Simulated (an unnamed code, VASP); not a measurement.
## MnF2 in VASP and in the unnamed code

The input INCAR:

```
ALGO = Normal ; EDIFF = 1E-6
EDIFFG = -0.04 ; ENCUT = 600
GGA = PE ; IBRION = 2
ISIF = 3 ; ISMEAR = 0
ISPIN = 2 ; LASPH = True
LCHARG = False ; LMAXMIX = 4
LORBIT = 11 ; LREAL = False
LWAVE = False ; MAGMOM = 4 0 0
NELM = 150 ; NSW = 90
PREC = Accurate ; SIGMA = 0.1
```

KPOINTS

```
k-points
0
Gamma
  6 6 4
```

POSCAR

```
MnF2
1.0
    2.8485755200      0.0000000000      0.0000000000
    0.0000000000      2.8485755200      0.0000000000
    0.0000000000      0.0000000000      4.6202034800
Mn F
1 2
Direct
    0.0000000000      0.0000000000      0.1475617800
    0.5000000000      0.5000000000      0.0064598500
    0.0000000000      0.0000000000      0.7598341800
```

Input for the unnamed code:

```yaml
crystal:
  lattice:
    - [2.84857552, 0.0, 0.0]
    - [0.0, 2.84857552, 0.0]
    - [0.0, 0.0, 4.62020348]
  atoms:
    - { symbol: Mn, position: [0.0, 0.0, 0.14756178], spin: 4.0 }
    - { symbol: F, position: [0.5, 0.5, 0.00645985] }
    - { symbol: F, position: [0.0, 0.0, 0.75983418] }
basis:
  ecutwfc: 420
kpoints:
  mp_grid: { grid: [6, 6, 4] }
hamiltonian:
  xc: pbe
scf:
  occupations: { method: gaussian, width: 0.1 }
  lower_state_search: "off"
output:
  forces: true
  stress: true
  eigenvalues: true
  populations: true
magnetization:
  spin_polarized: true
relax:
  adjacent_minimum: "off"
  f_tol: 0.04
  max_steps: 70
  cell: { stress_tol: 0.4 }
```

Alike in both runs: task relaxation of cell and atoms; functional PBE; k mesh 6 × 6 × 4; occupations gaussian, width 0.1 eV; collinear spin.

|  | VASP | unnamed code |
| --- | --- | --- |
| version | VASP 6.6.1 | unnamed code |
| potentials or method | VASP PAW PBE potentials, release 64 (Mn_pv, F) | scalar-relativistic, plane waves, PAW |
| plane-wave cutoff (eV) | 600 | 420 |
| valence electrons in the cell | 27 | 29 |

VASP gave:

- gap on the k mesh at the Fermi level, each at its own relaxed structure (eV): 0.36
- net moment per atom (μB): 1.67
- size of the moment on the site where the two differ most (μB): 4.56
- relaxed volume (Å³/atom): 13.72
- relaxed length of the cell vector where the two differ most in proportion (Å): 3.969

Estimate the unnamed code's values.

gap on the k mesh at the Fermi level, each at its own relaxed structure (eV): 0.37; net moment per atom (μB): 1.67; size of the moment on the site where the two differ most (μB): 4.01; relaxed volume (Å³/atom): 13.74; relaxed length of the cell vector where the two differ most in proportion (Å): 3.956.

Site moments also hang on the region over which each program counts them. VASP's potentials hold 27 valence electrons a cell and the unnamed code's 29, so a difference there can come from the potentials and not from the codes.

Cost of the runs:

- unnamed code: 36 s of wall time on 1 thread of an AMD EPYC 7R43 (Zen 3), started by `dft run input.yaml --threads 1 --pin off --max-ram 2560MiB --backend cpu --events-out ev --progress --plain --runs-dir out`.

Each time is that of a single run on a host shared with other jobs, which can slow it. The unnamed code's time covers its whole relaxation, of 10 steps. The unnamed code was a development build. These times show the scale of the cost.
